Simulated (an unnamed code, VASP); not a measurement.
**WS2: VASP beside the unnamed code**

```
W S
1.0
     3.18778    0.00000    0.00000
    -1.59389    2.76070    0.00000
     0.00000    0.00000   14.77497
W S
2 4
Direct
  0.33333 0.66667 0.25000
  0.66667 0.33333 0.75000
  0.30709 0.64746 0.64367
  0.66667 0.33333 0.14367
  0.35957 0.68588 0.85633
  0.66667 0.33333 0.35633
```

Change from the starting cell: mode 7 (286.6 1/cm) frozen in, largest displacement +0.075 Å.

Alike in both runs: task single point; functional PBE; k mesh 12 × 12 × 2; occupations gaussian, width 0.05 eV; no spin polarisation.

|  | VASP | unnamed code |
| --- | --- | --- |
| version | VASP 6.6.1 | unnamed code |
| potentials or method | VASP PAW PBE potentials, release 64 (W_sv, S) | scalar-relativistic, plane waves, PAW |
| plane-wave cutoff (eV) | 520 | 420 |
| valence electrons in the cell | 52 | 52 |

```tsv
	VASP	unnamed code	unnamed code less VASP
gap on the k mesh at the Fermi level (eV)	1.62	1.61	-0.014
least direct gap on the mesh (eV)	1.79	1.79	-0.003
pressure (GPa)	0.1	0.2	+0.03
traceless stress, the component that is largest in VASP (GPa)	-1.98	-1.98	0.000
rms of the force components (eV/Å)	0.244	0.244	-0.0001
```

Atom by atom the forces differ by 0.001 eV/Å (rms over components).

Neither program's run includes spin-orbit coupling.

Run times:

- unnamed code: 12 s of wall time on 2 threads of an Intel Xeon 6975P-C (Granite Rapids), started by `dft run input.yaml --threads 2 --pin off --max-ram 5120MiB --backend cpu --events-out ev --progress --plain --runs-dir out`.

Each time is that of a single run on a shared host, so it is rough. A run may also have computed things that aren't shown. The unnamed code was a development build. These times show the scale of the cost.
